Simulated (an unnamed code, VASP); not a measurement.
Ta in VASP and in the unnamed code

The input INCAR:

```
PREC = Accurate
ENCUT = 600
EDIFF = 1E-6
ISMEAR = 0
SIGMA = 0.3
LREAL = False
LASPH = True
NELM = 60
ALGO = Fast
ISIF = 3
LWAVE = False
LCHARG = False
GGA = PS
IBRION = 2
NSW = 80
EDIFFG = -0.005
```

The input KPOINTS:

```
Automatic mesh
0
Gamma
  32 32 32
```

The input POSCAR:

```
Ta
1.0
   -1.6550000000      1.6550000000      1.6550000000
    1.6550000000     -1.6550000000      1.6550000000
    1.6550000000      1.6550000000     -1.6550000000
Ta
1
Direct
    0.0000000000      0.0000000000      0.0000000000
```

Input for the unnamed code:

```yaml
crystal:
  lattice:
    - [-1.655, 1.655, 1.655]
    - [1.655, -1.655, 1.655]
    - [1.655, 1.655, -1.655]
  atoms:
    - { symbol: Ta, position: [0.0, 0.0, 0.0] }
scf:
  occupations: { method: gaussian, width: 0.3 }
output:
  forces: true
  stress: true
  eigenvalues: true
hamiltonian:
  xc: pbesol
kpoints:
  mp_grid: { grid: [32, 32, 32] }
relax:
  f_tol: 0.005
  max_steps: 60
  cell: { stress_tol: 0.02 }
```

Alike in both runs: task relaxation of cell and atoms; functional PBEsol; k mesh 32 × 32 × 32; occupations gaussian, width 0.3 eV; no spin polarisation.

|  | VASP | unnamed code |
| --- | --- | --- |
| version | VASP 6.6.1 | unnamed code |
| potentials or method | VASP PAW PBE potentials, release 64 (Ta_pv) | scalar-relativistic, plane waves, PAW |
| plane-wave cutoff (eV) | 600 | 420 |
| valence electrons in the cell | 11 | 13 |

|  | VASP | unnamed code | unnamed code less VASP |
| --- | --- | --- | --- |
| gap on the k mesh at the Fermi level, each at its own relaxed structure (eV) | none | none | - |
| relaxed volume (Å³/atom) | 17.70 | 17.69 | -0.015 |
| relaxed length of the cell vector where the two differ most in proportion (Å) | 2.844 | 2.843 | -0.0008 |

VASP's potentials were made for PBE, not for PBEsol. A gap of «none» marks a metal or a gap that the smearing closes. VASP's potentials hold 11 valence electrons a cell and the unnamed code's 13, so a difference there can come from the potentials and not from the codes.

Neither program's run includes spin-orbit coupling.

How long it took:

|  | VASP | unnamed code |
| --- | --- | --- |
| wall time | not given | 22 s |
| run on | 1 core | 2 threads |
| processor | Intel Xeon 8259CL | Arm Neoverse V2 |
| launch command | `mpirun -np 1 vasp_std > vasp.out` | `dft run input.yaml --threads 2 --pin off --max-ram 8192MiB --backend cpu --events-out ev --progress --plain --runs-dir out` |

Each time is that of a single run on a shared host, so it is rough. The unnamed code's time covers its whole relaxation, of 5 steps. The unnamed code was a development build. These times show the scale of the cost.
